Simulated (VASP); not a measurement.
Here is a VASP 6.6.1 calculation.

Contents of INCAR:

```
SYSTEM = MgS
PREC = Accurate
ENCUT = 600
EDIFF = 1E-6
ISMEAR = 0
SIGMA = 0.1
LREAL = .FALSE.
LASPH = .TRUE.
NELM = 120
ALGO = Normal
ISIF = 2
LWAVE = .FALSE.
LCHARG = .FALSE.
GGA = PE
NBANDS = 16
GGA_COMPAT = .FALSE.
```

The input KPOINTS:

```
regular mesh
0
G
  6 6 4
  0 0 0
```

Contents of POSCAR:

```
MgS
1.0
    3.6978438766      0.0000000000      0.0000000000
    0.0000000000      3.6978438766      0.0000000000
    0.0000000000      0.0000000000      5.2295410049
Mg S
2 2
Direct
    0.0000000000      0.0000000000      0.0000000000
    0.5000000000      0.5000000000      0.5000000000
    0.5000000000      0.5000000000      0.0000000000
    0.0000000000      0.0000000000      0.5000000000
```

Potentials or basis: VASP PAW PBE potentials, release 64 (Mg, S).

The run is started by

```bash
$ cat potpaw_PBE.64/Mg/POTCAR potpaw_PBE.64/S/POTCAR > POTCAR
$ mpirun -np 1 vasp_std > vasp.out
```

**Question.** What does it give for the pressure?

**Answer.** -0.3 GPa.

**Question.** Estimate the band gap on the k mesh.

**Answer.** 2.74 eV.

A k mesh can miss the band edges.

Timing: the PBE single point behind this (4 atoms in its input) took 54 s on one MPI rank of Intel Xeon 8481C. The host was shared with other jobs.
